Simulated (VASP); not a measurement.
# SiGe7 (P1) in VASP: single point with HSE06

Aim: the single point of SiGe7 with HSE06.

Program: VASP 6.6.1. These are calculated values, not measurements. Logs are shortened: lines on timing, memory, paths and dates and some standing lists are left out, and cuts for length are marked.

### 1 The cell of the first run

The typed cell holds 64 atoms: a = 11.283 Å, b = 11.283 Å, c = 11.283 Å, α = 90.00°, β = 90.00°, γ = 90.00°.

### 2 Single point, HSE06

POSCAR reads:

```
SiGe7
1.0
   11.2827210000      0.0000000000      0.0000000000
    0.0000000000     11.2827210000      0.0000000000
    0.0000000000      0.0000000000     11.2827210000
Ge Si
56 8
Direct
    0.0001360000      0.9993570000      0.0003650000
    0.9996390000      0.5003840000      0.0001550000
    0.0006570000      0.4992570000      0.4998210000
    0.4980480000      0.0015240000      0.4971190000
    0.4985460000      0.4986240000      0.0030030000
    0.1269320000      0.1239730000      0.1260230000
    0.1242700000      0.1227050000      0.6227760000
    0.1268670000      0.6250700000      0.1255280000
    0.1250270000      0.6244450000      0.6253110000
    0.6214150000      0.1227280000      0.1243990000
    0.6245030000      0.1239870000      0.6248550000
    0.6238880000      0.6285610000      0.1251310000
    0.6233780000      0.6229050000      0.6232530000
    0.2525320000      0.2510180000      0.0022820000
    0.2519830000      0.2473070000      0.4977230000
    0.2533630000      0.7524510000      0.0030150000
    0.2505580000      0.7492040000      0.4993180000
    0.7487140000      0.2486680000      0.0003950000
    0.7496710000      0.2496050000      0.5000110000
    0.7487780000      0.7499940000      0.4991390000
    0.3769440000      0.3755870000      0.6222980000
    0.3752760000      0.8751870000      0.6246730000
    0.8741160000      0.3742270000      0.1257800000
    0.8751830000      0.3748210000      0.6254090000
    0.8730130000      0.8724880000      0.1228850000
    0.8762690000      0.8761750000      0.6231390000
    0.2549380000      0.9990780000      0.2503780000
    0.2501820000      0.9998310000      0.7505330000
    0.2533980000      0.4982390000      0.2486280000
    0.2509030000      0.4994900000      0.7495030000
    0.7492630000      0.9985250000      0.2493820000
    0.7497300000      0.9988490000      0.7507860000
    0.7483750000      0.5009220000      0.2502610000
    0.7492380000      0.5000880000      0.7504350000
    0.3771720000      0.1221910000      0.8784240000
    0.3792330000      0.6252480000      0.3733010000
    0.3750260000      0.6246440000      0.8763550000
    0.8762750000      0.1220800000      0.3767920000
    0.8750750000      0.1246660000      0.8750880000
    0.8750780000      0.6247120000      0.3751980000
    0.8721640000      0.6272180000      0.8769100000
    0.0003660000      0.2486670000      0.2508960000
    0.0006850000      0.2489590000      0.7494290000
    0.0001170000      0.7501480000      0.2500150000
    0.9997270000      0.7501790000      0.7504390000
    0.4957640000      0.2496400000      0.2501000000
    0.4999960000      0.2492660000      0.7505220000
    0.5006080000      0.7493820000      0.7506300000
    0.1266570000      0.3742880000      0.3744040000
    0.1259160000      0.3743610000      0.8750830000
    0.1246140000      0.8769290000      0.3760300000
    0.1259830000      0.8745810000      0.8759870000
    0.6220300000      0.3758780000      0.3759770000
    0.6243360000      0.3749270000      0.8760440000
    0.6218670000      0.8733720000      0.3723550000
    0.6247430000      0.8741510000      0.8792300000
    0.0004180000      0.9993850000      0.5000350000
    0.4989830000      0.9963050000      0.0028820000
    0.5000390000      0.5004540000      0.4991600000
    0.7484880000      0.7497840000      0.0007080000
    0.3752750000      0.3743270000      0.1256560000
    0.3788120000      0.8748880000      0.1263750000
    0.3749480000      0.1248540000      0.3739930000
    0.4990530000      0.7516130000      0.2475670000
```

INCAR.step1 reads:

```
SYSTEM = SiGe7
PREC = Accurate ; ENCUT = 520
EDIFF = 1E-5 ; ISMEAR = -1
SIGMA = 0.05 ; LREAL = Auto
LASPH = .TRUE. ; NELM = 80
ALGO = Normal ; ISIF = 2
LWAVE = .TRUE. ; LCHARG = .FALSE.
NBANDS = 446 ; GGA = PE
NCORE = 2
```

INCAR.step2 reads:

```
SYSTEM = SiGe7
PREC = Accurate ; ENCUT = 520
EDIFF = 1E-6 ; ISMEAR = -1
SIGMA = 0.05 ; LREAL = Auto
LASPH = .TRUE. ; NELM = 80
ALGO = Normal ; ISIF = 2
LWAVE = .FALSE. ; LCHARG = .FALSE.
GGA = PE ; LHFCALC = .TRUE.
HFSCREEN = 0.2079 ; PRECFOCK = Fast
NBANDS = 446 ; ISTART = 1
```

KPOINTS reads:

```
Automatic mesh
0
G
  1 1 1
  0 0 0
```

Potentials or basis: VASP PAW PBE potentials, release 64 (Ge_d, Si).

On the command line:

```
> cat potpaw_PBE.64/Ge_d/POTCAR potpaw_PBE.64/Si/POTCAR > POTCAR
> cp INCAR.step1 INCAR
> mpirun -np 8 vasp_gam > vasp.out
> cp INCAR.step2 INCAR
> mpirun -np 8 vasp_gam > vasp.out
```

OUTCAR:

```text
SYSTEM = SiGe7
   PREC = Accurate
   ENCUT = 520
   EDIFF = 1E-6
   ISMEAR = -1
   LREAL = Auto
   LASPH = .TRUE.
   NELM = 80
   ISIF = 2
   GGA = PE
   LHFCALC = .TRUE.
   HFSCREEN = 0.2079
   PRECFOCK = Fast
   ISTART = 1

 ion  position               nearest neighbor table
   1  0.000  0.999  0.000-  52 2.44  39 2.45  25 2.45   6 2.46
   2  1.000  0.500  0.000-   8 2.46  23 2.46  50 2.46  41 2.46
   3  0.001  0.499  0.500-   9 2.44  24 2.45  40 2.45  49 2.45
   4  0.498  0.002  0.497-  63 2.41  22 2.45  11 2.45  55 2.45
   5  0.499  0.499  0.003-  61 2.41  37 2.45  54 2.45  12 2.46
   6  0.127  0.124  0.126-  42 2.45  14 2.45   1 2.46  27 2.46
[... 56 lines left out ...]
  63  0.375  0.125  0.374-  15 2.40  27 2.41  46 2.41   4 2.41
  64  0.499  0.752  0.248-  62 2.38  55 2.41  12 2.41  36 2.42

  LATTYP: Found a simple cubic cell.
 ALAT       =    11.2827210000

  Lattice vectors:

 A1 = (  11.2827210000,   0.0000000000,   0.0000000000)
 A2 = (   0.0000000000,  11.2827210000,   0.0000000000)
 A3 = (   0.0000000000,   0.0000000000,  11.2827210000)

Analysis of symmetry for initial positions (statically):
=====================================================================
 Subroutine PRICEL returns:
 Original cell was already a primitive cell.

 Routine SETGRP: Setting up the symmetry group for a
 simple cubic supercell.

 Subroutine GETGRP returns: Found  1 space group operations
 (whereof  1 operations were pure point group operations)
 out of a pool of 48 trial point group operations.

The static configuration has the point symmetry C_1 .

Analysis of symmetry for dynamics (positions and initial velocities):
=====================================================================
 Subroutine PRICEL returns:
 Original cell was already a primitive cell.

 Routine SETGRP: Setting up the symmetry group for a
 simple cubic supercell.

 Subroutine GETGRP returns: Found  1 space group operations
 (whereof  1 operations were pure point group operations)
 out of a pool of 48 trial point group operations.

The dynamic configuration has the point symmetry C_1 .

 Subroutine INISYM returns: Found  1 space group operations
 (whereof  1 operations are pure point group operations),
 and found     1 'primitive' translations
[... 203 lines left out ...]
   POTIM  = 0.5000    time-step for ionic-motion
   TEBEG  =    0.0;   TEEND  =   0.0 temperature during run
   PSTRESS=    0.0 pullay stress
   NELECT =     816.0000    total number of electrons
   NUPDOWN=      -1.0000    fix difference up-down
   EMIN   =  10.00;   EMAX   =-10.00  energy-range for DOS
   EFERMI =   0.00;   METHOD = LEGACY
   ISMEAR =    -1;   SIGMA  =   0.05  broadening in eV -4-tet -1-fermi 0-gaus
   EFERMI_NEDOS =   21; number of points for ismear=-14 and -15
   IALGO  =     38    algorithm
   IMIX   =      1    mixing-type and parameters
     AMIX     =   0.40;   BMIX     =  1.00
     AMIX_MAG =   1.60;   BMIX_MAG =  1.00
  volume/ion in A,a.u.               =      22.44       151.45
  Fermi-wavevector in a.u.,A,eV,Ry     =   1.355890  2.562260 25.013453  1.838437
  Thomas-Fermi vector in A             =   2.482939
   LORBIT       =      0    0 simple, 1 ext, 2 COOP (PROOUT), +10 PAW based schemes
   GGA     = PE    functional components
   LHFCALC =     T    Hartree Fock is set to
   PRECFOCK=fast      Normal, Fast or Accurate (Low or Medium for compatibility)
   ENCUT4O =  -1.0   cutoff for four orbital integrals eV
   NKREDX  =     1    reduce k-point grid by
   NKREDY  =     1    reduce k-point grid by
   NKREDZ  =     1    reduce k-point grid by
   AEXX    =    0.2500 exact exchange contribution
   HFSCREEN=    0.2079 screening length (either q_TF or 0.3 A-1)
   HFSCREENC=   0.2079 screening length for correlation (either q_TF or 0.3 A-1)
   ENCUTFOCK=  -1.0 apply spherical cutoff to Coloumb kernel
   IVDW    =     0    specifies the selected vdW correction
   LEPSILON=     F    determine dielectric tensor
   LRPA    =     F    only Hartree local field effects (RPA)
 non-spin polarized calculation
  energy-cutoff  :      520.00
  volume of cell :     1436.29
 maximum number of plane-waves:     19321
 NGX is ok and might be reduce to    84

 number of electron     815.9999294 magnetization

 Free energy of the ion-electron system (eV)
  ---------------------------------------------------
  ext. energy  EPLUGINS =         0.00000000
  ---------------------------------------------------
  free energy    TOTEN  =      -341.75078233 eV

  energy without entropy =     -341.75040415  energy(sigma->0) =     -341.75059324

 E-fermi :   5.1924     XC(G=0):  -8.1430

 val. band max:        4.7094593650   @ k =   0.0000   0.0000   0.0000
 cond. band min:       5.6508367238   @ k =   0.0000   0.0000   0.0000
 fundamental gap:      0.9413773588
 Fermi energy:         5.1924347169

 k-point     1 :       0.0000    0.0000    0.0000
  band No.  band energies     occupation
      1     -23.1634      2.00000
      2     -23.1617      2.00000
      3     -23.1598      2.00000
      4     -23.1582      2.00000
      5     -23.1566      2.00000
      6     -23.1560      2.00000
[... 412 lines left out ...]
    419       6.1732      0.00000
    420       6.3117      0.00000
 [bands above 420 left out]

------------------------ aborting loop because EDIFF is reached ----------------------------------------

  FORCE on cell =-STRESS in cart. coord.  units (eV):
  Direction    XX          YY          ZZ          XY          YZ          ZX
  --------------------------------------------------------------------------------------
  -------------------------------------------------------------------------------------
  Total        4.2284795      4.2623036      4.2580856     -0.0628548      0.0549001     -0.0330758
  in kB        4.7168631      4.7545938      4.7498886     -0.0701145      0.0612410     -0.0368960
  external PRESSURE =       4.7404485 kB  Pullay stress =       0.0000000 kB

 VOLUME and BASIS-vectors are now :
 -----------------------------------------------------------------------------
  energy-cutoff  :      520.00
  volume of cell :     1436.29
      direct lattice vectors                 reciprocal lattice vectors
    11.282721000  0.000000000  0.000000000     0.088631102  0.000000000  0.000000000
     0.000000000 11.282721000  0.000000000     0.000000000  0.088631102  0.000000000
     0.000000000  0.000000000 11.282721000     0.000000000  0.000000000  0.088631102

 POSITION                                       TOTAL-FORCE (eV/Angst)
 -----------------------------------------------------------------------------------
      0.00153     11.27547      0.00412         0.001703      0.004114      0.010008
     11.27865      5.64569      0.00175         0.006119      0.005266      0.004659
      0.00741      5.63298      5.63934        -0.000644     -0.001760     -0.009895
      5.61934      0.01719      5.60885        -0.018316      0.002465      0.006639
      5.62496      5.62584      0.03388        -0.018335     -0.018899      0.000290
      1.43214      1.39875      1.42188        -0.007051      0.006325     -0.011496
[... 56 lines left out ...]
      4.23043      1.40869      4.21966         0.006864     -0.010649     -0.000902
      5.63068      8.48024      2.79323        -0.010592      0.001451      0.007105
 -----------------------------------------------------------------------------------
    total drift:                                0.005178     -0.027256      0.012647

  FREE ENERGIE OF THE ION-ELECTRON SYSTEM (eV)
  ---------------------------------------------------
  free  energy   TOTEN  =      -341.7507823279 eV

  energy  without entropy=     -341.7504041549  energy(sigma->0) =     -341.75059324
```

It took 68 min on 8 MPI ranks of AMD EPYC 7R43 (Zen 3), shared host; peak memory 0.79 GiB.

What came out:

- Free energy: -341.7508 eV
- Pressure: 0.5 GPa
- Largest force: 0.026 eV/Å
- Band gap on the k mesh: 0.94 eV

Forces in eV/Å, atoms in the order of the input:
```
Ge   0.002  0.004  0.010
Ge   0.006  0.005  0.005
Ge  -0.001 -0.002 -0.010
Ge  -0.018  0.002  0.007
Ge  -0.018 -0.019  0.000
Ge  -0.007  0.006 -0.011
Ge  -0.003 -0.013 -0.003
Ge  -0.006 -0.004  0.010
Ge   0.015  0.017 -0.009
Ge   0.011 -0.016 -0.004
Ge   0.001  0.005 -0.011
Ge   0.008  0.016  0.002
Ge  -0.021  0.003 -0.007
Ge   0.006  0.005  0.012
Ge   0.011 -0.011 -0.018
Ge  -0.004  0.000 -0.010
Ge   0.008  0.009  0.006
Ge  -0.005 -0.009  0.007
Ge  -0.005  0.001  0.004
Ge   0.000 -0.004 -0.013
Ge   0.012  0.014  0.003
Ge   0.005 -0.009  0.008
Ge   0.006  0.004  0.005
Ge  -0.017 -0.005 -0.002
Ge   0.002 -0.003  0.007
Ge   0.007  0.009 -0.014
Ge  -0.003  0.017  0.007
Ge   0.014 -0.014 -0.002
Ge  -0.005 -0.015 -0.021
Ge   0.004  0.009  0.005
Ge  -0.006  0.005 -0.001
Ge  -0.013  0.014  0.002
Ge   0.000 -0.006  0.001
Ge  -0.003 -0.010 -0.001
Ge   0.008 -0.010 -0.005
Ge   0.011  0.009  0.016
Ge   0.009 -0.002 -0.009
Ge  -0.008 -0.002  0.000
Ge   0.005 -0.004  0.006
Ge   0.002  0.004 -0.008
Ge  -0.001 -0.003  0.012
Ge   0.005 -0.006 -0.010
Ge  -0.009  0.000  0.004
Ge  -0.005  0.001 -0.001
Ge   0.010  0.003  0.009
Ge  -0.009  0.002  0.000
Ge   0.011 -0.008  0.008
Ge  -0.025  0.008 -0.006
Ge  -0.004  0.002 -0.006
Ge   0.001 -0.001  0.016
Ge  -0.010 -0.009  0.018
Ge   0.006  0.002  0.000
Ge   0.005  0.003  0.022
Ge  -0.008 -0.003 -0.005
Ge   0.005 -0.001 -0.006
Ge  -0.004  0.000  0.005
Si  -0.002  0.003 -0.018
Si  -0.009  0.017 -0.001
Si   0.007 -0.006 -0.007
Si   0.006  0.006  0.003
Si  -0.002  0.006 -0.002
Si   0.026 -0.003 -0.004
Si   0.007 -0.011 -0.001
Si  -0.011  0.001  0.007
```

Levels at points of the mesh, in eV from the valence-band top:
| k point | band 405 | band 406 | band 407 | band 408 | band 409 | band 410 | band 411 | band 412 |
| --- | --- | --- | --- | --- | --- | --- | --- | --- |
| (0.00, 0.00, 0.00) | -1.40 | -0.01 | 0.00 | 0.00 | 0.94 | 0.98 | 1.02 | 1.10 |

Caveat: the k points lie up to 0.56 Å⁻¹ apart; the PAW data sets were made with another functional, which shifts forces and pressure a little. A k mesh can miss the band edges.
